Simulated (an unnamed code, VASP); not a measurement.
## Cs2Ta: VASP beside the unnamed code

File INCAR:

```
ALGO = Fast
EDIFF = 1E-7
ENCUT = 520
GGA = PE
ISIF = 2
ISMEAR = 0
LASPH = T
LCHARG = F
LREAL = F
LWAVE = F
NBANDS = 22
NELM = 60
PREC = Accurate
SIGMA = 0.1
```

KPOINTS

```
k-points
0
Gamma
  6 6 6
```

The input POSCAR:

```
Cs2Ta
1.0
    5.4682090643      0.0000000000      0.0000000000
   -2.7341045322      4.7356079629      0.0000000000
    0.0000000000      0.0000000000      3.8461424959
Cs Ta
2 1
Direct
    0.3333333333      0.6666666667      0.5000000000
    0.6666666667      0.3333333333      0.5000000000
    0.0000000000      0.0000000000      0.0000000000
```

Input for the unnamed code:

```yaml
crystal:
  lattice:
    - [5.4682090643, 0.0, 0.0]
    - [-2.7341045322, 4.7356079629, 0.0]
    - [0.0, 0.0, 3.8461424959]
  atoms:
    - { symbol: Cs, position: [0.3333333333, 0.6666666667, 0.5] }
    - { symbol: Cs, position: [0.6666666667, 0.3333333333, 0.5] }
    - { symbol: Ta, position: [0.0, 0.0, 0.0] }
basis:
  ecutwfc: 420
kpoints:
  mp_grid: { grid: [6, 6, 6] }
hamiltonian:
  xc: pbe
scf:
  occupations: { method: gaussian, width: 0.1 }
  lower_state_search: "off"
output:
  forces: true
  stress: true
  eigenvalues: true
```

Alike in both runs: task single point; functional PBE; k mesh 6 × 6 × 6; occupations gaussian, width 0.1 eV; no spin polarisation.

|  | VASP | unnamed code |
| --- | --- | --- |
| version | VASP 6.6.1 | unnamed code |
| potentials or method | VASP PAW PBE potentials, release 64 (Cs_sv, Ta_pv) | scalar-relativistic, plane waves, PAW |
| plane-wave cutoff (eV) | 520 | 420 |
| valence electrons in the cell | 29 | 31 |

The unnamed code gave:

```
gap on the k mesh at the Fermi level (eV)                     : none
pressure (GPa)                                                : 7.2
traceless stress, the component that is largest in VASP (GPa) : -10.52
```

Q: What did VASP give for the same quantities?

A: gap on the k mesh at the Fermi level (eV): none; pressure (GPa): 7.6; traceless stress, the component that is largest in VASP (GPa): -10.63.

A gap of «none» marks a metal or a gap that the smearing closes. The functional is the same, so the differences come from potentials, cutoffs and numerics. VASP's potentials hold 29 valence electrons a cell and the unnamed code's 31, so a difference there can come from the potentials and not from the codes.

Neither program's run includes spin-orbit coupling.

Cost of the runs:

- unnamed code: 4.2 s of wall time on 1 thread of an Arm Neoverse V1, started by `dft run input.yaml --threads 1 --pin off --max-ram 2560MiB --backend cpu --events-out ev --progress --plain --runs-dir out`.

Each run was timed once on a shared host, so it is rough. A time includes anything else that the run computed. The unnamed code was a development build.
